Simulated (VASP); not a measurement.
Write the native input for VASP 6.6.1 that does the following.

```
Task                   : single point
Functional             : PBEsol
Dispersion             : D4
Potentials or basis    : VASP PAW PBE potentials, release 64 (Se)
Cutoff                 : 500 eV
k mesh                 : 6 × 6 × 4
Occupations            : fermi-dirac, width 0.1 eV
Spin                   : no spin polarisation
Dipole correction      : no
Further INCAR settings : ALGO = Normal; EDIFF = 1e-06; NBANDS = 13
```

The structure of Se lies in POSCAR:

```
Se
1.0
    4.0127960000      0.0000000000      0.0000000000
   -2.0063980000      3.4751830000      0.0000000000
    0.0000000000      0.0000000000      6.3533740000
Se
2
Direct
    0.3333333333      0.6666666667      0.0648980000
    0.6666666667      0.3333333333      0.5672760000
```

This isn't the form of Se at room conditions, which is trigonal, of chains.

One way to write it, as run:

INCAR

```
SYSTEM = Se
PREC = Accurate ; ENCUT = 500
EDIFF = 1E-6 ; ISMEAR = -1
SIGMA = 0.1 ; LREAL = .False.
LASPH = .True. ; NELM = 120
ALGO = Normal ; ISIF = 2
LWAVE = .False. ; LCHARG = .True.
GGA = PS ; IVDW = 13
LELF = .True. ; LVHAR = .True.
NBANDS = 13 ; GGA_COMPAT = .False.
```

KPOINTS

```
regular mesh
0
Gamma
  6 6 4
  0 0 0
```

Potentials or basis: VASP PAW PBE potentials, release 64 (Se).

Launch:

```console
$ cat potpaw_PBE.64/Se/POTCAR > POTCAR
$ mpirun -np 1 vasp_std > vasp.out
```

It gave:

```yaml
Pressure: -8.7 GPa
Largest_force: 0.042 eV/Å
Band_gap_on_the_k_mesh: zero (bands 6 and 7 overlap by 1.19 eV)
Dispersion_energy_per_atom: -0.118 eV
```

Caveat: the cell stands under tension; the PAW data sets were made with another functional, which shifts forces and pressure a little.

Run time: 18 s on 1 thread of Intel Xeon 8481C (shared host), peak memory 0.19 GiB.
